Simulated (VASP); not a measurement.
Here is a VASP 6.6.1 calculation.

File INCAR:

```
SYSTEM = HfO2
  ALGO = Normal
  EDIFF = 1E-7
  EDIFFG = -0.002
  ENCUT = 600
  GGA = PE
  GGA_COMPAT = .FALSE.
  IBRION = 2
  ISIF = 3
  ISMEAR = 0
  LASPH = .TRUE.
  LCHARG = .FALSE.
  LREAL = .FALSE.
  LWAVE = .FALSE.
  NELM = 120
  NELMIN = 4
  NSW = 100
  PREC = Accurate
  SIGMA = 0.02
```

Contents of KPOINTS:

```
k-points
0
G
  8 8 8
  0 0 0
```

Contents of POSCAR:

```
HfO2
1.0
    0.0000000000      2.5482641124      2.5482641124
    2.5482641124      0.0000000000      2.5482641124
    2.5482641124      2.5482641124      0.0000000000
Hf O
1 2
Direct
    0.0000000000      0.0000000000      0.0000000000
    0.2500000000      0.2500000000      0.2500000000
    0.7500000000      0.7500000000      0.7500000000
```

Potentials or basis: VASP PAW PBE potentials, release 64 (Hf_pv, O).

Launch:

```console
$ cat potpaw_PBE.64/Hf_pv/POTCAR potpaw_PBE.64/O/POTCAR > POTCAR
$ mpirun -np 1 vasp_std > vasp.out
```

(1) Predict the relaxed cell.

(2) Predict the relaxed volume.

(3) What does it give for the space group after relaxing (to 0.1 Å)?

Results:

(1) a = 3.586 Å, b = 3.586 Å, c = 3.586 Å, α = 60.00°, β = 60.00°, γ = 60.00°.

(2) 10.87 Å³/atom.

(3) Fm-3m (No. 225).

The PBE cell relaxation behind this (3 atoms in its input) needed 76 s of wall time on one MPI rank of Intel Xeon (Emerald Rapids). The host was shared, so the time is rough.
